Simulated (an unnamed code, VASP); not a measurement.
One calculation of TiTe2, two programs

```
CELL_PARAMETERS angstrom
3.68506 0.00000 0.00000
-1.84253 3.19136 0.00000
0.00000 0.00000 43.64106
ATOMIC_POSITIONS crystal
Ti 0.00000 0.00000 0.20118
Ti 0.00000 0.00000 0.34876
Te 0.66667 0.33333 0.24091
Te 0.33333 0.66667 0.16070
Te 0.33333 0.66667 0.30903
Te 0.66667 0.33333 0.38924
```

Alike in both runs: functional PBE; dispersion D3(BJ); k mesh 12 × 12 × 1; occupations gaussian, width 0.1 eV; no spin polarisation.

The unnamed code relaxed the structure, and its values are those at the end. VASP's run is a single point on that final structure, the one shown.

|  | VASP | unnamed code |
| --- | --- | --- |
| version | VASP 6.6.1 | unnamed code |
| potentials or method | VASP PAW PBE potentials, release 64 (Ti_sv, Te), cutoff 520 eV | scalar-relativistic, plane waves, PAW |
| valence electrons in the cell | 48 | 88 |

VASP gave:

- gap on the k mesh at the Fermi level (eV): none
- rms of the force components (eV/Å): 0.005

Question: Which values does the unnamed code return?

Answer: gap on the k mesh at the Fermi level (eV): none; rms of the force components (eV/Å): 0.000.

A gap of «none» marks a metal or a gap that the smearing closes. VASP's potentials hold 48 valence electrons a cell and the unnamed code's 88, so a difference there can come from the potentials and not from the codes. The unnamed code's warnings: slab cell height set.

Neither program's run includes spin-orbit coupling.

Time and hardware:

- unnamed code: 214 s of wall time on 1 thread of an Intel Xeon 6975P-C (Granite Rapids), started by `dft run input.yaml --threads 1 --pin off --max-ram 2560MiB --backend cpu --events-out ev --progress --plain --runs-dir out`.

Each run was timed once on a host shared with other jobs, which can slow it. The unnamed code's time covers its whole relaxation, of 6 steps. The unnamed code was a development build.
